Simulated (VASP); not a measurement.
Set up this calculation in VASP 6.6.1, as the native input.

```yaml
Task: single point
Functional: PBE
Potentials_or_basis: VASP PAW PBE potentials, release 64 (Ba_sv, Cd, Cl)
Cutoff: 500 eV
k_mesh: 3 × 3 × 3
Occupations: gaussian, width 0.15 eV
Spin: no spin polarisation
Dipole_correction: no
Further_INCAR_settings: ALGO = Normal; EDIFF = 1e-06; NBANDS = 34
```

The structure of BaCdCl4 lies in POSCAR:

```
BaCdCl4
1.0
   -3.5550919824      3.5550919824      4.1461345728
    3.5550919824     -3.5550919824      4.1461345728
    3.5550919824      3.5550919824     -4.1461345728
Ba Cd Cl
1 1 4
Direct
    0.3035729194      0.3035729194      0.0000000000
    0.8874210184      0.8874210184      0.0000000000
    0.2352605562      0.2352605562      0.4788359714
    0.7564245849      0.7564245849      0.5211640286
    0.2352605562      0.7564245849      0.0000000000
    0.7564245849      0.2352605562      0.0000000000
```

The cell was generated, and may not be a known phase.

These files were run (other wordings do the same):

INCAR

```
SYSTEM = BaCdCl4
PREC = Accurate
ENCUT = 500
EDIFF = 1E-6
ISMEAR = 0
SIGMA = 0.15
LREAL = .False.
LASPH = .True.
NELM = 120
ALGO = Normal
ISIF = 2
LWAVE = .False.
LCHARG = .False.
GGA = PE
NBANDS = 34
GGA_COMPAT = .False.
```

KPOINTS

```
Automatic mesh
0
Gamma
  3 3 3
  0 0 0
```

Potentials or basis: VASP PAW PBE potentials, release 64 (Ba_sv, Cd, Cl).

The run is started by

```console
$ cat potpaw_PBE.64/Ba_sv/POTCAR potpaw_PBE.64/Cd/POTCAR potpaw_PBE.64/Cl/POTCAR > POTCAR
$ mpirun -np 1 vasp_std > vasp.out
```

It gave:

```yaml
Pressure: 0.3 GPa
Largest_force: 0.074 eV/Å
Band_gap_on_the_k_mesh: 1.50 eV
```

Caveat: spin-orbit coupling is left out, which moves the levels of the heavy elements.

Wall time 78 s on 1 thread of Intel(R) Xeon(R) Processor (Emerald Rapids), with other jobs on the host, peak memory 0.33 GiB.
